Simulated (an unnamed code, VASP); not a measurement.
## Os in VASP and in the unnamed code

INCAR

```
SYSTEM = Os
PREC = Accurate ; ENCUT = 600
EDIFF = 1E-6 ; ISMEAR = 0
SIGMA = 0.05 ; LREAL = .FALSE.
LASPH = .TRUE. ; NELM = 80
ALGO = Normal ; ISIF = 3
LWAVE = .FALSE. ; LCHARG = .FALSE.
GGA = PE ; IBRION = 2
NSW = 80 ; EDIFFG = -0.01
```

File KPOINTS:

```
Automatic mesh
0
G
  18 18 10
  0 0 0
```

The input POSCAR:

```
Os
1.0
    2.7341000000      0.0000000000      0.0000000000
   -1.3670500000      2.3678000565      0.0000000000
    0.0000000000      0.0000000000      4.3197000000
Os
2
Direct
    0.3333333333      0.6666666667      0.2500000000
    0.6666666667      0.3333333333      0.7500000000
```

Input for the unnamed code:

```yaml
crystal:
  lattice:
    - [2.7341, 0.0, 0.0]
    - [-1.36705, 2.3678000565, 0.0]
    - [0.0, 0.0, 4.3197]
  atoms:
    - { symbol: Os, position: [0.3333333333, 0.6666666667, 0.25] }
    - { symbol: Os, position: [0.6666666667, 0.3333333333, 0.75] }
basis:
  ecutwfc: 420
  ecutrho_ratio: 4
kpoints:
  mp_grid: { grid: [18, 18, 10] }
hamiltonian:
  xc: pbe
scf:
  occupations: { method: gaussian, width: 0.05 }
output:
  forces: true
  stress: true
  eigenvalues: true
relax:
  f_tol: 0.01
  max_steps: 60
  cell: { stress_tol: 0.04 }
```

Alike in both runs: task relaxation of cell and atoms; functional PBE; k mesh 18 × 18 × 10; occupations gaussian, width 0.05 eV; no spin polarisation.

```csv
,VASP,unnamed code
version,VASP 6.6.1,unnamed code
potentials or method,"VASP PAW PBE potentials, release 64 (Os)","scalar-relativistic, plane waves, PAW"
plane-wave cutoff (eV),600,420
valence electrons in the cell,16,32
```

```tsv
	VASP	unnamed code	unnamed code less VASP
gap on the k mesh at the Fermi level, each at its own relaxed structure (eV)	none	none	-
relaxed volume (Å³/atom)	14.27	14.28	+0.001
relaxed length of the cell vector where the two differ most in proportion (Å)	4.352	4.352	+0.0003
```

A gap of «none» marks a metal or a gap that the smearing closes. VASP's potentials hold 16 valence electrons a cell and the unnamed code's 32, so a difference there can come from the potentials and not from the codes.

Neither program's run includes spin-orbit coupling.

Time and hardware:

|  | VASP | unnamed code |
| --- | --- | --- |
| wall time | not given | 76 s |
| run on | 1 core | 1 thread |
| processor | Intel Xeon Platinum 8259CL (Skylake/Cascade Lake) | Arm Neoverse N1 |
| launch command | `mpirun -np 1 vasp_std > vasp.out` | `dft run input.yaml --threads 1 --pin off --max-ram 2560MiB --backend cpu --events-out ev --progress --plain --runs-dir out` |

Each run was timed once on a shared host, so it is rough. The unnamed code's time covers its whole relaxation, of 7 steps. The unnamed code was a development build.
